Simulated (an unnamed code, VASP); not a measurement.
# KLi in VASP and in the unnamed code

```xyz
4
Lattice="0.0000 3.7425 3.7425 3.7425 0.0000 3.7425 3.7425 3.7425 0.0000" Properties=species:S:1:pos:R:3 pbc="T T T"
K     3.7425    3.7425    3.7425
K     5.6137    5.6137    5.6137
Li    0.0000    0.0000    0.0000
Li    1.8712    1.8712    1.8712
```

Alike in both runs: task relaxation of cell and atoms; functional PBE; k mesh 4 × 4 × 4; occupations gaussian, width 0.1 eV; no spin polarisation.

```csv
,VASP,unnamed code
version,VASP 6.6.1,unnamed code
potentials or method,"VASP PAW PBE potentials, release 64 (K_sv, Li_sv), cutoff 600 eV","scalar-relativistic, plane waves, PAW"
valence electrons in the cell,24,24
```

```tsv
	VASP	unnamed code	unnamed code less VASP
gap on the k mesh at the Fermi level, each at its own relaxed structure (eV)	none	none	-
relaxed volume (Å³/atom)	41.62	42.16	+0.543
relaxed cell length with the largest relative difference (Å)	6.175	6.201	+0.0267
```

A gap of «none» marks a metal or a gap that the smearing closes.

The k mesh is coarse, so the values compare programs but aren't converged. Noted on VASP's run: the cutoff is short for stress, so the pressure is rough; the volume moved by over 15 %.

Time and hardware:

- unnamed code: 11 s of wall time on 1 thread of an Intel Xeon Platinum 8259CL (Skylake/Cascade Lake), started by `dft run input.yaml --threads 1 --pin off --max-ram 2560MiB --backend cpu --events-out ev --progress --plain --runs-dir out`.

Each run was timed once on a shared host, so it is rough. The unnamed code's time covers its whole relaxation, of 6 steps. The unnamed code was a development build.
